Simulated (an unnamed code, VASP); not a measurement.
Two plane-wave programs on In3GaSbN

```
In Ga Sb N
1.0
     3.90784    0.00000    0.00000
     0.00000    3.90784    0.00000
     0.00000    0.00000    9.83610
In Ga Sb N
3 1 1 1
Direct
  0.00000 0.00000 0.78029
  0.00000 0.00000 0.21971
  0.50000 0.50000 0.00000
  0.00000 0.00000 0.50000
  0.50000 0.50000 0.50000
  0.00000 0.00000 0.00000
```

Alike in both runs: functional PBE; k mesh 4 × 4 × 4; occupations gaussian, width 0.1 eV; no spin polarisation.

The unnamed code relaxed the structure, and its values are those at the end. VASP's run is a single point on that final structure, the one shown.

|  | VASP | unnamed code |
| --- | --- | --- |
| version | VASP 6.6.1 | unnamed code |
| potentials or method | VASP PAW PBE potentials, release 64 (In_d, Ga_d, Sb, N) | scalar-relativistic, plane waves, PAW |
| plane-wave cutoff (eV) | 520 | 420 |
| valence electrons in the cell | 62 | 72 |

|  | VASP | unnamed code | unnamed code less VASP |
| --- | --- | --- | --- |
| gap on the k mesh at the Fermi level (eV) | none | none | - |
| pressure (GPa) | 0.3 | 0.3 | -0.01 |
| rms of the force components (eV/Å) | 0.009 | 0.003 | -0.0059 |

A gap of «none» marks a metal or a gap that the smearing closes. VASP's potentials hold 62 valence electrons a cell and the unnamed code's 72, so a difference there can come from the potentials and not from the codes.

The k mesh is coarse, so the values compare programs but aren't converged. Spin-orbit coupling is off throughout.

Time and hardware:

|  | unnamed code | VASP |
| --- | --- | --- |
| wall time | 6.2 min | not given |
| run on | 1 thread | 1 core |
| processor | Intel Xeon at 2.7 GHz | Intel Xeon Platinum 8124M (Skylake/Cascade Lake) |
| launch command | `dft run input.yaml --threads 1 --pin off --max-ram 2560MiB --backend cpu --events-out ev --progress --plain --runs-dir out` | `mpirun -np 1 vasp_std > vasp.out` |

Each time is that of a single run on a host shared with other jobs, which can slow it. The unnamed code's time covers its whole relaxation, of 22 steps. The unnamed code was a development build. These times show the scale of the cost.
